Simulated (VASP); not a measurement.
Write the native input for VASP 6.6.1 that does the following.

```yaml
Task: single point
Functional: r2SCAN
Potentials_or_basis: VASP PAW PBE potentials, release 64 (Cu, I)
Cutoff: 520 eV
k_mesh: 6 × 6 × 6
Occupations: gaussian, width 0.01 eV
Spin: no spin polarisation
Dipole_correction: no
Further_INCAR_settings: ALGO = Normal; EDIFF = 1e-06; NBANDS = 16
```

The system is CuI.

```xyz
2
Lattice="2.8151 2.8151 0.0000 -2.8151 2.8151 0.0000 0.0000 2.8151 2.8151" Properties=species:S:1:pos:R:3 pbc="T T T"
Cu    1.4075    4.2226    1.4075
I     0.0000    0.0000    0.0000
```

These files were run (other wordings do the same):

POSCAR

```
CuI
1.0
    2.8150653620      2.8150653620      0.0000000000
   -2.8150653620      2.8150653620      0.0000000000
    0.0000000000      2.8150653620      2.8150653620
Cu I
1 1
Direct
    0.7500000000      0.2500000000      0.5000000000
    0.0000000000      0.0000000000      0.0000000000
```

INCAR.step1

```
PREC = Accurate ; ENCUT = 520
ISMEAR = 0 ; SIGMA = 0.01
LREAL = F ; LASPH = T
NELM = 60 ; NBANDS = 16
GGA = PE ; ALGO = Normal
EDIFF = 1E-4 ; LWAVE = T
LCHARG = F
```

INCAR.step2

```
PREC = Accurate ; ENCUT = 520
EDIFF = 1E-6 ; ISMEAR = 0
SIGMA = 0.01 ; LREAL = F
LASPH = T ; NELM = 60
ALGO = Normal ; ISIF = 2
LWAVE = F ; LCHARG = F
METAGGA = R2SCAN ; LMIXTAU = T
NBANDS = 16 ; ISTART = 1
```

KPOINTS

```
regular mesh
0
Gamma
  6 6 6
```

Potentials or basis: VASP PAW PBE potentials, release 64 (Cu, I).

The run is started by

```console
$ cat potpaw_PBE.64/Cu/POTCAR potpaw_PBE.64/I/POTCAR > POTCAR
$ cp INCAR.step1 INCAR
$ mpirun -np 1 vasp_std > vasp.out
$ cp INCAR.step2 INCAR
$ mpirun -np 1 vasp_std > vasp.out
```

Results of the run:

| Item | Value |
| --- | --- |
| Pressure | 14.8 GPa |
| Band gap on the k mesh | 2.38 eV |

Caveat: the cell stands under pressure; the PAW data sets were made with another functional, which shifts forces and pressure a little; spin-orbit coupling is left out, which moves the levels of the heavy elements.

It took 25 s on 1 thread of Intel Xeon 8481C (shared host), peak memory 0.17 GiB.
